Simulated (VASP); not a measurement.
Set up this calculation in VASP 6.6.1, as the native input.

```
Task                   : single point
Functional             : RPBE
Potentials or basis    : VASP PAW PBE potentials, release 64 (Hf_pv, Cl)
Cutoff                 : 400 eV
k mesh                 : 1 × 1 × 1
Occupations            : gaussian, width 0.005 eV
Spin                   : no spin polarisation
Dipole correction      : no
Further INCAR settings : ALGO = Normal; EDIFF = 1e-06; NBANDS = 27; NELMDL = -8
```

The structure of HfCl4 lies in POSCAR:

```
HfCl4
1.0
   14.0357389530      0.0000000000      0.0000000000
    0.0000000000     14.5357389530      0.0000000000
    0.0000000000      0.0000000000     15.0357389530
Hf Cl
1 4
Direct
    0.5026669900      0.5044433500      0.5007596100
    0.3623875300      0.4657529300      0.4294230300
    0.4780242700      0.5055111000      0.6527551700
    0.6188258700      0.3976542800      0.4659452800
    0.5511904800      0.6487536400      0.4547011200
```

The input as run:

INCAR

```
PREC = Accurate ; ENCUT = 400
EDIFF = 1E-6 ; ISMEAR = 0
SIGMA = 0.005 ; LREAL = F
LASPH = T ; NELM = 120
ALGO = Normal ; ISIF = 2
LWAVE = F ; LCHARG = F
GGA = RP ; NBANDS = 27
GGA_COMPAT = F ; NELMDL = -8
```

KPOINTS

```
regular mesh
0
Gamma
  1 1 1
```

Potentials or basis: VASP PAW PBE potentials, release 64 (Hf_pv, Cl).

Command:

```sh
$ cat potpaw_PBE.64/Hf_pv/POTCAR potpaw_PBE.64/Cl/POTCAR > POTCAR
$ mpirun -np 1 vasp_gam > vasp.out
```

It gave:

| Property | Result |
| --- | --- |
| Largest force | 0.189 eV/Å |
| Gap between the frontier levels | 5.38 eV |

Caveat: the PAW data sets were made with another functional, which shifts forces and pressure a little; spin-orbit coupling is left out, which moves the levels of the heavy elements.

Wall time 5.8 min on 1 thread of Intel Xeon 8481C, with other jobs on the host, peak memory 1.4 GiB.
